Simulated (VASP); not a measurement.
The system is Tb4WO.

```
Tb W O
1.0
     5.04861    0.00000    0.00000
    -2.52431    4.37223    0.00000
     0.00000    0.00000    6.73358
Tb W O
4 1 1
Direct
  0.33333 0.66667 0.20265
  0.66667 0.33333 0.20265
  0.66667 0.33333 0.79735
  0.33333 0.66667 0.79735
  0.00000 0.00000 0.50000
  0.00000 0.00000 0.00000
```

The cell was generated, and may not be a known phase.

```yaml
Program: VASP 6.6.1
Task: relaxation of cell and atoms
Functional: PBE
Potentials_or_basis: VASP PAW PBE potentials, release 64 (Tb_3, W_sv, O), 4f in core
Cutoff: 600 eV
k_mesh: 4 × 4 × 3
Occupations: gaussian, width 0.2 eV
Spin: no spin polarisation
```

At the start: pressure -4.5 GPa; volume 24.77 Å³/atom.

Problem. Where does the relaxation end?

Solution. Over 9 steps the energy falls by 476.5 meV/atom and the volume is 22.54 Å³/atom (-9.0 %); space group P6/mmm (No. 191, to 0.1 Å) before and after.

Step by step:
| step | energy change (eV) | largest force (eV/Å) | pressure (GPa) | volume (Å³) |
| --- | --- | --- | --- | --- |
| 1 | 0.0000 | 2.9621 | -4.52 | 148.63 |
| 2 | -1.7500 | 2.1140 | -1.07 | 134.10 |
| 3 | -2.2321 | 0.0404 | 11.93 | 116.73 |
| 4 | -2.3778 | 1.1431 | 5.57 | 123.18 |
| 5 | -2.3918 | 0.9208 | 6.94 | 121.62 |
| 6 | -2.8147 | 0.3787 | 0.88 | 134.11 |
| 7 | -2.8312 | 0.1866 | 1.67 | 131.94 |
| 8 | -2.8553 | 0.1524 | -0.76 | 136.44 |
| 9 | -2.8588 | 0.0652 | -0.15 | 135.24 |

Final structure:
```cif
data_structure
_symmetry_space_group_name_H-M 'P 1'
_symmetry_Int_Tables_number 1
_cell_length_a 4.9803
_cell_length_b 4.9803
_cell_length_c 6.2960
_cell_angle_alpha 90.000
_cell_angle_beta 90.000
_cell_angle_gamma 120.000
_cell_volume 135.24
loop_
_atom_site_label
_atom_site_type_symbol
_atom_site_fract_x
_atom_site_fract_y
_atom_site_fract_z
_atom_site_occupancy
Tb1 Tb 0.33333 0.66667 0.25841 1
Tb2 Tb 0.66667 0.33333 0.25841 1
Tb3 Tb 0.66667 0.33333 0.74159 1
Tb4 Tb 0.33333 0.66667 0.74159 1
W1 W 0.00000 0.00000 0.50000 1
O1 O 0.00000 0.00000 0.00000 1
```

Caveat: the run has no spin polarisation; the relaxation stopped at a loose force limit of 0.08 eV/Å, so its end isn't a converged minimum.

The PBE cell relaxation behind this (6 atoms in its input) needed 4.3 min (wall time) on one MPI rank of Intel Xeon 6975P-C (Granite Rapids). Command: `mpirun -np 1 vasp_std > vasp.out`. The host was shared with other jobs, which can slow a run.
